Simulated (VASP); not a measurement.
The system is ZrO2.

```xyz
12
Lattice="5.1487 0.0000 0.0000 0.0000 5.2023 0.0000 -0.8478 0.0000 5.2552" Properties=species:S:1:pos:R:3 pbc="T T T"
Zr    0.8210    2.3946    3.7259
Zr    3.0560    4.9958    4.1568
Zr    3.4799    2.8077    1.5293
Zr    1.2449    0.2065    1.0983
O    -0.3601    0.8766    4.4474
O     4.2372    3.4777    3.4353
O     4.6611    4.3257    0.8077
O     0.0637    1.7246    1.8199
O     1.4816    3.8710    5.1459
O     2.3954    1.2699    2.7369
O     2.8193    1.3313    0.1093
O     1.9055    3.9324    2.5183
```

Base run:

| Quantity | Value |
| --- | --- |
| Program | VASP 6.6.1 |
| Functional | PBE |
| Dispersion | D3(BJ) |
| Potentials or basis | VASP PAW PBE potentials, release 64 (Zr_sv, O) |
| Cutoff | 600 eV |
| k mesh | 5 × 5 × 5 |
| Occupations | fermi-dirac, width 0.05 eV |
| Spin | no spin polarisation |

Its results: band gap on the k mesh 3.69 eV (least direct gap 3.74 eV); pressure 1.5 GPa; largest force 0.141 eV/Å.

**Question.** The run is repeated on the same cell with these changes: functional from PBE to RPBE. What comes out?

**Answer.** Band gap on the k mesh 3.74 eV (least direct gap 3.80 eV); pressure -11.6 GPa; largest force 0.373 eV/Å.

Caveats: the cell stands under tension (at least some runs); the dispersion term is far too large for a dense solid, which distorts pressure and volume (at least some runs); the PAW data sets were made with another functional, which shifts forces and pressure a little (at least some runs).

A k mesh can miss the band edges.

Wall-clock times with 12 atoms in the input: PBE+D3(BJ) single point, 6.1 min; RPBE+D3(BJ) single point, 6.2 min. They ran on one MPI rank of Intel Xeon Platinum 8559C (Emerald Rapids). Launch command: `mpirun -np 1 vasp_std > vasp.out`. This isn't a like-for-like benchmark. The hosts were shared with other jobs, which can slow a run.
